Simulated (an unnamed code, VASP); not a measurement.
**Two plane-wave programs on TiB2**

```
Ti B
1.0
     3.02920    0.00000    0.00000
    -1.51460    2.62336    0.00000
     0.00000    0.00000    3.22840
Ti B
1 2
Cartesian
  0.0000 0.0000 0.0000
  1.5146 0.8745 1.6142
  0.0000 1.7489 1.6142
```

Alike in both runs: functional LDA; k mesh 10 × 10 × 8; occupations fermi-dirac, width 0.05 eV; no spin polarisation; Hubbard terms Ti d U = 4.0 eV.

|  | VASP | unnamed code |
| --- | --- | --- |
| version | VASP 6.6.1 | unnamed code |
| potentials or method | VASP PAW LDA potentials, release 64 (Ti_sv, B_h) | unnamed-code PAW |
| plane-wave cutoff (eV) | 1230 | 420 |
| valence electrons in the cell | 18 | 18 |
| task | single point | projected density of states |

The unnamed code gave:

* gap on the k mesh at the Fermi level (eV): none
* pressure (GPa): -7.7
* traceless stress, the component that is largest in VASP (GPa): 1.68

Question: Estimate VASP's values.

Answer: gap on the k mesh at the Fermi level (eV): none; pressure (GPa): -2.7; traceless stress, the component that is largest in VASP (GPa): 1.92.

LDA's correlation is that of Perdew and Zunger in VASP and of Perdew and Wang (1992) in the unnamed code. The programs project onto different local orbitals, so the same U acts differently, and such runs can settle in different states. A gap of «none» marks a metal or a gap that the smearing closes.

Cost of the runs:

- unnamed code: 3.9 s of wall time on 2 threads of an Arm Neoverse V1, started by `dft run input.yaml --threads 2 --pin off --max-ram 5632MiB --backend cpu --events-out ev --progress --plain --runs-dir out`.

Each time is that of a single run on a host shared with other jobs, which can slow it. A time includes anything else that the run computed. The unnamed code was a development build. These times show the scale of the cost.
